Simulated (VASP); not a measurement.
Here is a VASP 6.6.1 calculation.

The input INCAR:

```
SYSTEM = ZrSi15C15
PREC = Accurate
ENCUT = 520
EDIFF = 1E-6
ISMEAR = -1
SIGMA = 0.01
LREAL = Auto
LASPH = .True.
NELM = 120
ALGO = Normal
ISIF = 2
LWAVE = .False.
LCHARG = .False.
GGA = PE
NELECT = 130.0
NBANDS = 87
GGA_COMPAT = .False.
```

KPOINTS

```
Automatic mesh
0
Gamma
  1 1 1
  0 0 0
```

File POSCAR:

```
ZrSi15C15
1.0
   -4.3797050000      4.3797050000     -4.3797050000
    4.3797050000      4.3797050000      4.3797050000
    4.3797050000     -4.3797050000     -4.3797050000
Si Zr C
15 1 15
Direct
   -0.0015115480     -0.0016097701      0.7441830822
   -0.0154982895      0.2497731588      0.5033814960
   -0.0020054802      0.5005458131      0.2472310864
   -0.0009159569      0.7471163081     -0.0035478819
    0.2498538648     -0.0156243194      0.5033667454
    0.2498657194      0.5011580295     -0.0044463733
    0.2498683300      0.7496986077      0.7508367068
    0.5006558084     -0.0020941870      0.2472387899
    0.5012528219      0.2497665524     -0.0044478793
    0.5152724293      0.5151608479      0.7687759544
    0.5017380841      0.7524281007      0.4991058138
    0.7472200436     -0.0010185851     -0.0035455974
    0.7497949402      0.2497649754      0.7508343645
    0.7525270393      0.5016420932      0.4991052361
    0.7499406377      0.7498421773      0.2509156520
    0.2498890700      0.2497904983      0.2789096010
    0.0000484403      0.2497699583      0.7488511091
    0.0067161088      0.5043789540      0.5013150325
   -0.0047534966      0.7519879118      0.2466942806
    0.2498653047     -0.0000523822      0.7488461689
   -0.0147693975     -0.0148737330     -0.0179203200
    0.2498656529      0.5144188335      0.2467022381
    0.2498698749      0.7502350610     -0.0018964861
    0.5044713241      0.0066168498      0.5013133125
    0.5145218609      0.2497728492      0.2467069058
    0.4996873907      0.4995892936     -0.0013258293
    0.4930137918      0.7475231606      0.7444578594
    0.7521057459     -0.0048450070      0.2467031442
    0.7503260904      0.2497618936     -0.0019034331
    0.7476395316      0.4929185932      0.7444636385
    0.7494123573      0.7493161234      0.4976525048
```

Potentials or basis: VASP PAW PBE potentials, release 64 (Si, Zr_sv, C).

Run with:

```bash
$ cat potpaw_PBE.64/Si/POTCAR potpaw_PBE.64/Zr_sv/POTCAR potpaw_PBE.64/C/POTCAR > POTCAR
$ mpirun -np 1 vasp_gam > vasp.out
```

Problem. Predict the largest force.

Solution. 0.029 eV/Å.

Forces in eV/Å, atoms in the order of the input:
```
Si   0.002  0.002 -0.002
Si   0.001 -0.003  0.009
Si  -0.001  0.000 -0.010
Si   0.010  0.002  0.000
Si  -0.008 -0.002 -0.002
Si  -0.001 -0.002 -0.003
Si  -0.002  0.000  0.000
Si   0.010  0.000  0.001
Si   0.003 -0.001  0.001
Si   0.003  0.008 -0.001
Si  -0.002 -0.010  0.000
Si   0.000  0.001 -0.009
Si   0.000  0.000  0.002
Si   0.000 -0.009  0.001
Si   0.000  0.003  0.000
Zr   0.017 -0.017 -0.016
C   -0.009  0.007 -0.002
C    0.004 -0.004  0.006
C   -0.002 -0.002 -0.005
C    0.001  0.006  0.008
C   -0.014 -0.022  0.014
C    0.021  0.014  0.013
C   -0.007  0.007  0.006
C   -0.004 -0.004 -0.003
C   -0.014  0.013 -0.022
C   -0.009 -0.003  0.008
C    0.005  0.005 -0.004
C    0.004 -0.004  0.002
C   -0.005  0.005  0.006
C    0.004  0.004 -0.004
C   -0.006  0.007  0.006
```

Caveat: the k points lie up to 1.01 Å⁻¹ apart; the cell carries a net charge on a neutralising background, which shifts energy and pressure.

Cost: the PBE single point behind this (31 atoms in its input) took 88 s on one MPI rank of AMD EPYC 7R43 (Zen 3). The host was shared with other jobs, which can slow a run.
